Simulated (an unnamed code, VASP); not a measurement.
**TaN: VASP beside the unnamed code**

```xyz
2
Lattice="0.0000 2.1874 2.1874 2.1874 0.0000 2.1874 2.1874 2.1874 0.0000" Properties=species:S:1:pos:R:3 pbc="T T T"
Ta    2.1874    2.1874    2.1874
N     0.0000    0.0000    0.0000
```

Alike in both runs: task single point; functional PBEsol; k mesh 24 × 24 × 24; occupations gaussian, width 0.1 eV; no spin polarisation.

|  | VASP | unnamed code |
| --- | --- | --- |
| version | VASP 6.6.1 | unnamed code |
| potentials or method | VASP PAW PBE potentials, release 64 (Ta_sv_GW, N) | scalar-relativistic, plane waves, PAW |
| plane-wave cutoff (eV) | 700 | 420 |
| valence electrons in the cell | 18 | 18 |

The unnamed code gave:

```
gap on the k mesh at the Fermi level (eV) : none
pressure (GPa)                            : 0.0
```

**Question.** Estimate VASP's values.

**Answer.** gap on the k mesh at the Fermi level (eV): none; pressure (GPa): 0.2.

VASP's potentials were made for PBE, not for PBEsol, and the unnamed code warns of the same on its side. A gap of «none» marks a metal or a gap that the smearing closes. The functional is the same, so the differences come from potentials, cutoffs and numerics.

Neither program's run includes spin-orbit coupling.

Run times:

|  | VASP | unnamed code |
| --- | --- | --- |
| wall time | not given | 2.3 s |
| run on | 1 core | 2 threads |
| processor | Intel Xeon Platinum 8375C (Ice Lake) | Intel Xeon 6975P-C (Granite Rapids) |
| launch command | `mpirun -np 1 vasp_std > vasp.out` | `dft run input.yaml --threads 2 --pin off --max-ram 5120MiB --backend cpu --events-out ev --progress --plain --runs-dir out` |

Each run was timed once on a shared host, so it is rough. A run may also have computed things that aren't shown. The unnamed code was a development build. These times show the scale of the cost.
